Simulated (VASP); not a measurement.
Write the native input for VASP 6.6.1 that does the following.

* Task: single point
* Functional: r2SCAN
* Potentials or basis: VASP PAW PBE potentials, release 64 (Te)
* Cutoff: 550 eV
* k mesh: 9 × 9 × 6
* Occupations: gaussian, width 0.02 eV
* Spin: no spin polarisation
* Dipole correction: no
* Further INCAR settings: ALGO = Normal; EDIFF = 1e-06; NBANDS = 16

The system is Te.

```
Te
1.0
     4.61871    0.00000    0.00000
    -2.30936    3.99992    0.00000
     0.00000    0.00000    5.90682
Te
3
Direct
  0.74638 0.00000 0.33333
  0.00000 0.74638 0.66667
  0.25362 0.25362 0.00000
```

The input as run:

POSCAR

```
Te
1.0
    4.6187103345      0.0000000000      0.0000000000
   -2.3093551673      3.9999204824      0.0000000000
    0.0000000000      0.0000000000      5.9068241229
Te
3
Direct
    0.7463758791      0.0000000000      0.3333333333
    0.0000000000      0.7463758791      0.6666666667
    0.2536241209      0.2536241209      0.0000000000
```

INCAR.step1

```
SYSTEM = Te
  PREC = Accurate
  ENCUT = 550
  ISMEAR = 0
  SIGMA = 0.02
  LREAL = .False.
  LASPH = .True.
  NELM = 120
  NBANDS = 16
  GGA = PE
  ALGO = Normal
  EDIFF = 1E-5
  LWAVE = .True.
  LCHARG = .False.
  GGA_COMPAT = .False.
```

INCAR.step2

```
SYSTEM = Te
  PREC = Accurate
  ENCUT = 550
  EDIFF = 1E-6
  ISMEAR = 0
  SIGMA = 0.02
  LREAL = .False.
  LASPH = .True.
  NELM = 120
  ALGO = Normal
  ISIF = 2
  LWAVE = .False.
  LCHARG = .False.
  METAGGA = R2SCAN
  LMIXTAU = .True.
  NBANDS = 16
  ISTART = 1
  GGA_COMPAT = .False.
```

KPOINTS

```
regular mesh
0
Gamma
  9 9 6
  0 0 0
```

Potentials or basis: VASP PAW PBE potentials, release 64 (Te).

Command:

```bash
$ cat potpaw_PBE.64/Te/POTCAR > POTCAR
$ cp INCAR.step1 INCAR
$ mpirun -np 1 vasp_std > vasp.out
$ cp INCAR.step2 INCAR
$ mpirun -np 1 vasp_std > vasp.out
```

It gave:

- Pressure: 0.0 GPa
- Largest force: 0.029 eV/Å
- Band gap on the k mesh: 0.55 eV

Caveat: the PAW data sets were made with another functional, which shifts forces and pressure a little; spin-orbit coupling is left out, which moves the levels of the heavy elements.

It took 12 min on 1 thread of Oxide Virtual Turin-like Processor, with other jobs on the host, peak memory 0.27 GiB.
